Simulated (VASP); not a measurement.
# F (C2/c) in VASP: notebook, part 2 of 2

VASP 6.6.1.

## Step 3: Single point, r2SCAN

The input, POSCAR:

```
F
1.0
    2.7500000000     -1.6400000000      0.0000000000
    2.7500000000      1.6400000000      0.0000000000
   -1.5347200000      0.0000000000      7.1163900000
F
4
Direct
    0.9680000000      0.6020000000      0.0997000000
    0.3980000000      0.0320000000      0.4003000000
    0.0320000000      0.3980000000      0.9003000000
    0.6020000000      0.9680000000      0.5997000000
```

The input, INCAR.step1:

```
SYSTEM = F
  ALGO = Normal
  EDIFF = 1E-4
  ENCUT = 520
  GGA = PE
  ISMEAR = 0
  LASPH = .True.
  LCHARG = .False.
  LREAL = .False.
  LWAVE = .True.
  NBANDS = 22
  NELM = 60
  PREC = Accurate
  SIGMA = 0.02
```

The input, INCAR.step2:

```
SYSTEM = F
  ALGO = Normal
  EDIFF = 1E-7
  ENCUT = 520
  ISIF = 2
  ISMEAR = 0
  ISTART = 1
  LASPH = .True.
  LCHARG = .False.
  LMIXTAU = .True.
  LREAL = .False.
  LWAVE = .False.
  METAGGA = R2SCAN
  NBANDS = 22
  NELM = 60
  PREC = Accurate
  SIGMA = 0.02
```

The input, KPOINTS:

```
k-points
0
Gamma
  2 2 1
  0 0 0
```

Potentials or basis: VASP PAW PBE potentials, release 64 (F).

Run with:

```sh
$ cat potpaw_PBE.64/F/POTCAR > POTCAR
$ cp INCAR.step1 INCAR
$ mpirun -np 1 vasp_std > vasp.out
$ cp INCAR.step2 INCAR
$ mpirun -np 1 vasp_std > vasp.out
```

OUTCAR:

```text
SYSTEM = F
   EDIFF = 1E-7
   ENCUT = 520
   ISIF = 2
   ISMEAR = 0
   ISTART = 1
   LASPH = .True.
   LREAL = .False.
   METAGGA = R2SCAN
   NELM = 60
   PREC = Accurate

 ion  position               nearest neighbor table
   1  0.968  0.602  0.100-   3 1.49
   2  0.398  0.032  0.400-   4 1.49
   3  0.032  0.398  0.900-   1 1.49
   4  0.602  0.968  0.600-   2 1.49

  LATTYP: Found a base centered monoclinic cell.
 ALAT       =     5.5000000000
 B/A-ratio  =     0.5963636364
 C/A-ratio  =     1.3236360154
 COS(beta)  =    -0.2108132423

  Lattice vectors:

 A1 = (   2.7500000000,  -1.6400000000,   0.0000000000)
 A2 = (   2.7500000000,   1.6400000000,   0.0000000000)
 A3 = (  -1.5347200000,   0.0000000000,   7.1163900000)

Analysis of symmetry for initial positions (statically):
=====================================================================
 Subroutine PRICEL returns:
 Original cell was already a primitive cell.

 Routine SETGRP: Setting up the symmetry group for a
 base centered monoclinic supercell.

 Subroutine GETGRP returns: Found  4 space group operations
 (whereof  2 operations were pure point group operations)
 out of a pool of  4 trial point group operations.

The static configuration has the point symmetry S_2 .
 The point group associated with its full space group is C_2h.

Analysis of symmetry for dynamics (positions and initial velocities):
=====================================================================
 Subroutine PRICEL returns:
 Original cell was already a primitive cell.

 Routine SETGRP: Setting up the symmetry group for a
 base centered monoclinic supercell.

[... 100 lines left out ...]
   EMIN   =  10.00;   EMAX   =-10.00  energy-range for DOS
   EFERMI =   0.00;   METHOD = LEGACY
   ISMEAR =     0;   SIGMA  =   0.02  broadening in eV -4-tet -1-fermi 0-gaus
   EFERMI_NEDOS =   21; number of points for ismear=-14 and -15
   IALGO  =     38    algorithm
   IMIX   =      4    mixing-type and parameters
     AMIX     =   0.40;   BMIX     =  1.00
     AMIX_MAG =   1.60;   BMIX_MAG =  1.00
  volume/ion in A,a.u.               =      16.05       108.29
  Fermi-wavevector in a.u.,A,eV,Ry     =   1.241572  2.346232 20.973411  1.541502
  Thomas-Fermi vector in A             =   2.375964
   LORBIT       =      0    0 simple, 1 ext, 2 COOP (PROOUT), +10 PAW based schemes
   METAGGA = R2SCAN    functional components
   LHFCALC =     F    Hartree Fock is set to
   AEXX    =    0.0000 exact exchange contribution
   IVDW    =     0    specifies the selected vdW correction
   LEPSILON=     F    determine dielectric tensor
   LRPA    =     F    only Hartree local field effects (RPA)
 non-spin polarized calculation
 Gauss-broadening in eV      SIGMA  =   0.02
  energy-cutoff  :      520.00
  volume of cell :       64.19
 maximum number of plane-waves:      1744
 NGX is ok and might be reduce to    24

 number of electron      28.0000004 magnetization

 Free energy of the ion-electron system (eV)
  ---------------------------------------------------
  ext. energy  EPLUGINS =         0.00000000
  ---------------------------------------------------
  free energy    TOTEN  =       -12.21994008 eV

  energy without entropy =      -12.21994008  energy(sigma->0) =      -12.21994008

 E-fermi :  -5.9154     XC(G=0):  -7.8939

 val. band max:       -6.0888523270   @ k =   0.0000   0.0000   0.0000
 cond. band min:      -3.3545798035   @ k =   0.0000   0.0000   0.0000
 fundamental gap:      2.7342725235
 Fermi energy:        -5.9154273984

 k-point     1 :       0.0000    0.0000    0.0000
  band No.  band energies     occupation
      1     -31.0358      2.00000
      2     -30.9105      2.00000
      3     -25.9829      2.00000
      4     -25.6771      2.00000
      5     -11.9033      2.00000
      6     -11.1142      2.00000
[... 64 lines left out ...]
     21      12.1245      0.00000
     22      13.7961      0.00000

------------------------ aborting loop because EDIFF is reached ----------------------------------------

  FORCE on cell =-STRESS in cart. coord.  units (eV):
  Direction    XX          YY          ZZ          XY          YZ          ZX
  --------------------------------------------------------------------------------------
  -------------------------------------------------------------------------------------
  Total       -0.0632058     -0.7022104     -6.5368571      0.0000000      0.0000000     -0.2972484
  in kB       -1.5776159    -17.5271612   -163.1598493      0.0000000      0.0000000     -7.4193161
  external PRESSURE =     -60.7548755 kB  Pullay stress =       0.0000000 kB

 VOLUME and BASIS-vectors are now :
 -----------------------------------------------------------------------------
  energy-cutoff  :      520.00
  volume of cell :       64.19
      direct lattice vectors                 reciprocal lattice vectors
     2.750000000 -1.640000000  0.000000000     0.181818182 -0.304878049  0.039210892
     2.750000000  1.640000000  0.000000000     0.181818182  0.304878049  0.039210892
    -1.534720000  0.000000000  7.116390000     0.000000000  0.000000000  0.140520685

 POSITION                                       TOTAL-FORCE (eV/Angst)
 -----------------------------------------------------------------------------------
      4.16449     -0.60024      0.70950        -0.148220     -0.620534     -2.114930
      0.56815     -0.60024      2.84869         0.148220     -0.620534      2.114930
     -0.19921      0.60024      6.40689         0.148220      0.620534      2.114930
      3.39713      0.60024      4.26770        -0.148220      0.620534     -2.114930
 -----------------------------------------------------------------------------------
    total drift:                                0.000000      0.000000      0.000000

  FREE ENERGIE OF THE ION-ELECTRON SYSTEM (eV)
  ---------------------------------------------------
  free  energy   TOTEN  =       -12.2199400823 eV

  energy  without entropy=      -12.2199400823  energy(sigma->0) =      -12.21994008
```

OUTCAR.step1:

```text
SYSTEM = F
   EDIFF = 1E-4
   ENCUT = 520
   GGA = PE
   ISMEAR = 0
[... 285 lines left out ...]
      4.16449     -0.60024      0.70950        -0.133633     -0.476211     -1.628946
      0.56815     -0.60024      2.84869         0.133633     -0.476211      1.628946
     -0.19921      0.60024      6.40689         0.133633      0.476211      1.628946
      3.39713      0.60024      4.26770        -0.133633      0.476211     -1.628946
 -----------------------------------------------------------------------------------
    total drift:                                0.000000      0.000000      0.000000

  FREE ENERGIE OF THE ION-ELECTRON SYSTEM (eV)
  ---------------------------------------------------
  free  energy   TOTEN  =        -7.1207135722 eV

  energy  without entropy=       -7.1207135722  energy(sigma->0) =       -7.12071357
```

Wall time 12 s (1 thread of Intel Xeon 6975P-C (Granite Rapids), shared host); peak memory 0.17 GiB.

What came out:

```yaml
Free_energy: -12.2199 eV
Pressure: -6.1 GPa
Largest_force: 2.209 eV/Å
Band_gap_on_the_k_mesh: 2.73 eV
```

Forces in eV/Å, atoms in the order of the input:
```
F   -0.148 -0.621 -2.115
F    0.148 -0.621  2.115
F    0.148  0.621  2.115
F   -0.148  0.621 -2.115
```

Levels at points of the mesh, in eV from the valence-band top:
```csv
k point,band 10,band 11,band 12,band 13,band 14,band 15,band 16,band 17,band 18,band 19
"(0.00, 0.00, 0.00)",-2.65,-0.27,-0.18,-0.11,0.00,2.73,3.74,10.43,12.72,13.79
"(0.50, 0.00, 0.00)",-2.89,-0.52,-0.51,-0.19,-0.14,3.34,3.34,14.97,15.23,16.86
"(0.50, 0.50, 0.00)",-2.80,-0.69,-0.42,-0.40,-0.10,3.22,3.46,15.30,15.71,15.96
```

Caveat: the k points lie up to 1.12 Å⁻¹ apart; the PAW data sets were made with another functional, which shifts forces and pressure a little. A k mesh can miss the band edges.

## Step 4: Single point, r2SCAN

POSCAR is that of step 3.

The input, INCAR.step1:

```
  PREC = Accurate
  ENCUT = 520
  ISMEAR = 0
  SIGMA = 0.02
  LREAL = False
  LASPH = True
  NELM = 60
  NBANDS = 22
  GGA = PE
  ALGO = Normal
  EDIFF = 1E-4
  LWAVE = True
  LCHARG = False
```

The input, INCAR.step2:

```
  PREC = Accurate
  ENCUT = 520
  EDIFF = 1E-6
  ISMEAR = 0
  SIGMA = 0.02
  LREAL = False
  LASPH = True
  NELM = 60
  ALGO = Normal
  ISIF = 2
  LWAVE = False
  LCHARG = True
  METAGGA = R2SCAN
  LMIXTAU = True
  LELF = True
  LVHAR = True
  NBANDS = 22
  ISTART = 1
```

The input, KPOINTS:

```
regular mesh
0
Gamma
  4 4 1
```

Potentials or basis: VASP PAW PBE potentials, release 64 (F).

Run with:

```sh
$ cat potpaw_PBE.64/F/POTCAR > POTCAR
$ cp INCAR.step1 INCAR
$ mpirun -np 1 vasp_std > vasp.out
$ cp INCAR.step2 INCAR
$ mpirun -np 1 vasp_std > vasp.out
```

OUTCAR:

```text
PREC = Accurate
   ENCUT = 520
   EDIFF = 1E-6
   ISMEAR = 0
   LREAL = False
   LASPH = True
   NELM = 60
   ISIF = 2
   METAGGA = R2SCAN
   ISTART = 1

 ion  position               nearest neighbor table
   1  0.968  0.602  0.100-   3 1.49
   2  0.398  0.032  0.400-   4 1.49
   3  0.032  0.398  0.900-   1 1.49
   4  0.602  0.968  0.600-   2 1.49

[... 357 lines left out ...]

  FORCE on cell =-STRESS in cart. coord.  units (eV):
  Direction    XX          YY          ZZ          XY          YZ          ZX
  --------------------------------------------------------------------------------------
  -------------------------------------------------------------------------------------
  Total       -0.4354879     -0.9942356     -6.3960523      0.0000000      0.0000000     -0.3108356
  in kB      -10.8697711    -24.8161046   -159.6453647      0.0000000      0.0000000     -7.7584524
  external PRESSURE =     -65.1104135 kB  Pullay stress =       0.0000000 kB

 VOLUME and BASIS-vectors are now :
 -----------------------------------------------------------------------------
  energy-cutoff  :      520.00
  volume of cell :       64.19
      direct lattice vectors                 reciprocal lattice vectors
     2.750000000 -1.640000000  0.000000000     0.181818182 -0.304878049  0.039210892
     2.750000000  1.640000000  0.000000000     0.181818182  0.304878049  0.039210892
    -1.534720000  0.000000000  7.116390000     0.000000000  0.000000000  0.140520685

 POSITION                                       TOTAL-FORCE (eV/Angst)
 -----------------------------------------------------------------------------------
      4.16449     -0.60024      0.70950        -0.150346     -0.640137     -2.060782
      0.56815     -0.60024      2.84869         0.150346     -0.640137      2.060782
     -0.19921      0.60024      6.40689         0.150346      0.640137      2.060782
      3.39713      0.60024      4.26770        -0.150346      0.640137     -2.060782
 -----------------------------------------------------------------------------------
    total drift:                                0.000000      0.000000      0.000000

  FREE ENERGIE OF THE ION-ELECTRON SYSTEM (eV)
  ---------------------------------------------------
  free  energy   TOTEN  =       -12.2795028221 eV

  energy  without entropy=      -12.2795028221  energy(sigma->0) =      -12.27950282
```

It took 17 s on 1 thread of Intel Xeon 6975P-C (Granite Rapids), shared host; peak memory 0.16 GiB.

Results:

| Property | Result |
| --- | --- |
| Free energy | -12.2795 eV |
| Pressure | -6.5 GPa |
| Largest force | 2.163 eV/Å |
| Band gap on the k mesh | 2.73 eV |

Forces on the atoms (eV/Å):
```
F   -0.150 -0.640 -2.061
F    0.150 -0.640  2.061
F    0.150  0.640  2.061
F   -0.150  0.640 -2.061
```

Levels at points of the mesh, in eV from the valence-band top:
```
           k point  band 12  band 13  band 14  band 15  band 16  band 17
(0.00, 0.00, 0.00)    -0.18    -0.11     0.00     2.73     3.74    10.44
(0.50, 0.00, 0.00)    -0.51    -0.19    -0.14     3.34     3.34    14.98
(0.50, 0.50, 0.00)    -0.42    -0.40    -0.10     3.22     3.45    15.30
```

Caveat: the k points lie up to 0.88 Å⁻¹ apart; the PAW data sets were made with another functional, which shifts forces and pressure a little.

## Step 5: Single point, r2SCAN

POSCAR is that of step 4.

The input, INCAR.step1:

```
PREC = Accurate ; ENCUT = 520
ISMEAR = 0 ; SIGMA = 0.02
LREAL = False ; LASPH = True
NELM = 100 ; NBANDS = 22
GGA = PE ; ALGO = Normal
EDIFF = 1E-4 ; LWAVE = True
LCHARG = False
```

The input, INCAR.step2:

```
PREC = Accurate ; ENCUT = 520
EDIFF = 1E-6 ; ISMEAR = 0
SIGMA = 0.02 ; LREAL = False
LASPH = True ; NELM = 100
ALGO = Normal ; ISIF = 2
LWAVE = False ; LCHARG = False
METAGGA = R2SCAN ; LMIXTAU = True
NBANDS = 22 ; ISTART = 1
```

The input, KPOINTS:

```
Automatic mesh
0
Gamma
  4 4 2
```

Run with:

```sh
$ cat potpaw_PBE.64/F/POTCAR > POTCAR
$ cp INCAR.step1 INCAR
$ mpirun -np 1 vasp_std > vasp.out
$ cp INCAR.step2 INCAR
$ mpirun -np 1 vasp_std > vasp.out
```

Wall time 26 s (1 thread of Intel Xeon 6975P-C (Granite Rapids), shared host); peak memory 0.16 GiB.

Results (log left out):

```yaml
Free_energy: -12.2752 eV
Pressure: -6.5 GPa
Largest_force: 2.172 eV/Å
Band_gap_on_the_k_mesh: 2.73 eV
```

Forces on the atoms (eV/Å):
```
F   -0.136 -0.640 -2.071
F    0.136 -0.640  2.071
F    0.136  0.640  2.071
F   -0.136  0.640 -2.071
```

Stress tensor (GPa, compression positive):
```
 -1.04   0.00  -0.80
  0.00  -2.52   0.00
 -0.80   0.00 -15.91
```

Levels at points of the mesh, in eV from the valence-band top:
| k point | band 10 | band 11 | band 12 | band 13 | band 14 | band 15 | band 16 | band 17 | band 18 | band 19 |
| --- | --- | --- | --- | --- | --- | --- | --- | --- | --- | --- |
| (0.00, 0.00, 0.00) | -2.65 | -0.27 | -0.18 | -0.11 | 0.00 | 2.73 | 3.74 | 10.44 | 12.73 | 13.80 |
| (0.50, 0.00, 0.00) | -2.89 | -0.52 | -0.51 | -0.19 | -0.14 | 3.34 | 3.34 | 14.98 | 15.24 | 16.87 |
| (0.50, 0.50, 0.00) | -2.80 | -0.69 | -0.42 | -0.39 | -0.10 | 3.22 | 3.45 | 15.30 | 15.72 | 15.97 |
| (0.00, 0.00, 0.50) | -2.71 | -0.21 | -0.21 | -0.08 | -0.08 | 3.23 | 3.23 | 11.25 | 11.25 | 16.24 |
| (0.50, 0.00, 0.50) | -2.77 | -0.63 | -0.35 | -0.29 | 0.00 | 3.15 | 3.49 | 15.27 | 15.34 | 15.90 |
| (0.50, 0.50, 0.50) | -2.92 | -0.56 | -0.56 | -0.28 | -0.28 | 3.36 | 3.36 | 15.28 | 15.28 | 16.96 |

Caveat: the k points lie up to 0.56 Å⁻¹ apart; the PAW data sets were made with another functional, which shifts forces and pressure a little.

## Step 6: The runs side by side

```tsv
k mesh	gap on the mesh (eV)	pressure (GPa)	largest force (eV/Å)
1 × 1 × 1	-	12.2	3.09
2 × 2 × 1	2.73	-6.1	2.21
4 × 4 × 1	2.73	-6.5	2.16
4 × 4 × 2	2.73	-6.5	2.17
```

Alike in all rows: task single point; level r2SCAN; potentials or basis VASP PAW PBE potentials, release 64 (F); no spin polarisation; cell as given; cutoff (eV) 520; smearing gaussian 0.02 eV.

Caveats: all runs use coarse meshes; the PAW data sets were made with another functional, which shifts forces and pressure a little.

Total energies depend on the potentials used, so only differences within one code and one set of settings carry meaning.
